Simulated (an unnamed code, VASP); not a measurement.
# ReB3 in VASP and in the unnamed code

INCAR

```
PREC = Accurate
ENCUT = 520
EDIFF = 1E-6
ISMEAR = 0
SIGMA = 0.1
LREAL = F
LASPH = T
NELM = 100
ALGO = Normal
ISIF = 2
LWAVE = F
LCHARG = F
GGA = PE
NBANDS = 26
```

KPOINTS

```
regular mesh
0
Gamma
  6 6 2
```

Contents of POSCAR:

```
ReB3
1.0
    2.8768649358      0.0000000000      0.0000000000
    0.1483258105      2.9034658914      0.0000000000
    0.0062070543      0.0096924203      7.8686834329
Re B
2 6
Direct
    0.6312662772      0.4695362581      0.2473028212
    0.6056815401      0.4816649755      0.7532226946
    0.0928546375      0.0144956461      0.3842380564
    0.0981063251      0.0085330227      0.8870699115
    0.1033544150      0.0148248172      0.1160219820
    0.0913853545      0.0165001097      0.6128361954
    0.1478175956      0.4983433896      0.0006489117
    0.2295338550      0.4961017812      0.4986594271
```

Input for the unnamed code:

```yaml
crystal:
  lattice:
    - [2.8768649358, 0.0, 0.0]
    - [0.1483258105, 2.9034658914, 0.0]
    - [0.0062070543, 0.0096924203, 7.8686834329]
  atoms:
    - { symbol: Re, position: [0.6312662772, 0.4695362581, 0.2473028212] }
    - { symbol: Re, position: [0.6056815401, 0.4816649755, 0.7532226946] }
    - { symbol: B, position: [0.0928546375, 0.0144956461, 0.3842380564] }
    - { symbol: B, position: [0.0981063251, 0.0085330227, 0.8870699115] }
    - { symbol: B, position: [0.103354415, 0.0148248172, 0.116021982] }
    - { symbol: B, position: [0.0913853545, 0.0165001097, 0.6128361954] }
    - { symbol: B, position: [0.1478175956, 0.4983433896, 0.0006489117] }
    - { symbol: B, position: [0.229533855, 0.4961017812, 0.4986594271] }
basis:
  ecutwfc: 420
kpoints:
  mp_grid: { grid: [6, 6, 2] }
hamiltonian:
  xc: pbe
scf:
  occupations: { method: gaussian, width: 0.1 }
  lower_state_search: "off"
output:
  forces: true
  stress: true
  eigenvalues: true
```

Change from the starting cell: the structure that the rattled cell fell into.

Alike in both runs: task single point; functional PBE; k mesh 6 × 6 × 2; occupations gaussian, width 0.1 eV; no spin polarisation.

|  | VASP | unnamed code |
| --- | --- | --- |
| version | VASP 6.6.1 | unnamed code |
| potentials or method | VASP PAW PBE potentials, release 64 (Re, B) | scalar-relativistic, plane waves, PAW |
| plane-wave cutoff (eV) | 520 | 420 |
| valence electrons in the cell | 32 | 48 |

|  | VASP | unnamed code | unnamed code less VASP |
| --- | --- | --- | --- |
| gap on the k mesh at the Fermi level (eV) | none | none | - |
| pressure (GPa) | 13.5 | 12.0 | -1.53 |
| traceless stress, the component that is largest in VASP (GPa) | -13.77 | -13.59 | +0.177 |
| rms of the force components (eV/Å) | 0.833 | 0.806 | -0.0262 |

Atom by atom the forces differ by 0.039 eV/Å (rms over components). A gap of «none» marks a metal or a gap that the smearing closes. The functional is the same, so the differences come from potentials, cutoffs and numerics. VASP's potentials hold 32 valence electrons a cell and the unnamed code's 48, so a difference there can come from the potentials and not from the codes.

The k mesh is coarse, so the values compare programs but aren't converged. Spin-orbit coupling is off throughout.

Time and hardware:

- unnamed code: 13 s of wall time on 1 thread of an Intel Xeon at 2.5 GHz (Skylake/Cascade Lake), started by `dft run input.yaml --threads 1 --pin off --max-ram 2560MiB --backend cpu --events-out ev --progress --plain --runs-dir out`.

Each time is that of a single run on a host shared with other jobs, which can slow it. A time includes anything else that the run computed. The unnamed code was a development build.
